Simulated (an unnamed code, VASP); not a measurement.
# One calculation of Pt, two programs

```
CELL_PARAMETERS angstrom
0.00000 -1.98506 -1.98506
-1.98506 0.00000 -1.98506
1.98506 1.98506 -3.97011
ATOMIC_POSITIONS crystal
Pt 0.50308 0.50308 0.50000
Pt 0.99692 0.99692 0.00000
```

Change from the starting cell: mode 4 (89.5 1/cm) frozen in, largest displacement +0.015 Å.

Alike in both runs: task single point; functional PBE; k mesh 24 × 24 × 24; occupations gaussian, width 0.15 eV; no spin polarisation.

|  | VASP | unnamed code |
| --- | --- | --- |
| version | VASP 6.6.1 | unnamed code |
| potentials or method | VASP PAW PBE potentials, release 64 (Pt) | scalar-relativistic, plane waves, PAW |
| plane-wave cutoff (eV) | 500 | 420 |
| valence electrons in the cell | 20 | 36 |

The unnamed code gave:

* gap on the k mesh at the Fermi level (eV): none
* pressure (GPa): 0.1
* rms of the force components (eV/Å): 0.050

Problem. Estimate VASP's values.

Solution. gap on the k mesh at the Fermi level (eV): none; pressure (GPa): -0.4; rms of the force components (eV/Å): 0.049.

Atom by atom the forces differ by 0.000 eV/Å (rms over components). A gap of «none» marks a metal or a gap that the smearing closes. VASP's potentials hold 20 valence electrons a cell and the unnamed code's 36, so a difference there can come from the potentials and not from the codes.

Neither program's run includes spin-orbit coupling.

Cost of the runs:

- unnamed code: 51 s of wall time on 2 threads of an Intel Xeon at 2.7 GHz, started by `dft run input.yaml --threads 2 --pin off --max-ram 5120MiB --backend cpu --events-out ev --progress --plain --runs-dir out`.

Each run was timed once on a shared host, so it is rough. A time includes anything else that the run computed. The unnamed code was a development build. These times show the scale of the cost.
